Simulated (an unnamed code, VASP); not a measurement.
One calculation of Si3C2, two programs

```
Si C
1.0
     3.09877    0.00000    0.00000
    -1.54939    2.68362    0.00000
     0.00000    0.00000   16.38160
Si C
6 4
Cartesian
  0.0000 1.7891 4.0954
  0.0000 1.7891 9.5149
  0.0000 1.7891 15.0575
  1.5494 0.8945 1.3241
  1.5494 0.8945 6.8667
  1.5494 0.8945 12.2862
  0.0000 1.7891 1.3659
  0.0000 1.7891 6.8249
  1.5494 0.8945 9.5567
  1.5494 0.8945 15.0157
```

Alike in both runs: functional PBE; k mesh 6 × 6 × 1; occupations gaussian, width 0.1 eV; no spin polarisation.

The unnamed code relaxed the structure, and its values are those at the end. VASP's run is a single point on that final structure, the one shown.

```csv
,VASP,unnamed code
version,VASP 6.6.1,unnamed code
potentials or method,"VASP PAW PBE potentials, release 64 (Si, C)","scalar-relativistic, plane waves, PAW"
plane-wave cutoff (eV),520,420
valence electrons in the cell,40,40
```

```csv
,VASP,unnamed code,unnamed code less VASP
gap on the k mesh at the Fermi level (eV),none,none,-
pressure (GPa),-0.1,0.0,+0.08
```

A gap of «none» marks a metal or a gap that the smearing closes.

The k mesh is coarse, so the values compare programs but aren't converged.

Time and hardware:

- unnamed code: 58 s of wall time on 1 thread of an Intel Xeon at 2.7 GHz, started by `dft run input.yaml --threads 1 --pin off --max-ram 2560MiB --backend cpu --events-out ev --progress --plain --runs-dir out`.

Each run was timed once on a host shared with other jobs, which can slow it. The unnamed code's time covers its whole relaxation, of 18 steps. The unnamed code was a development build.
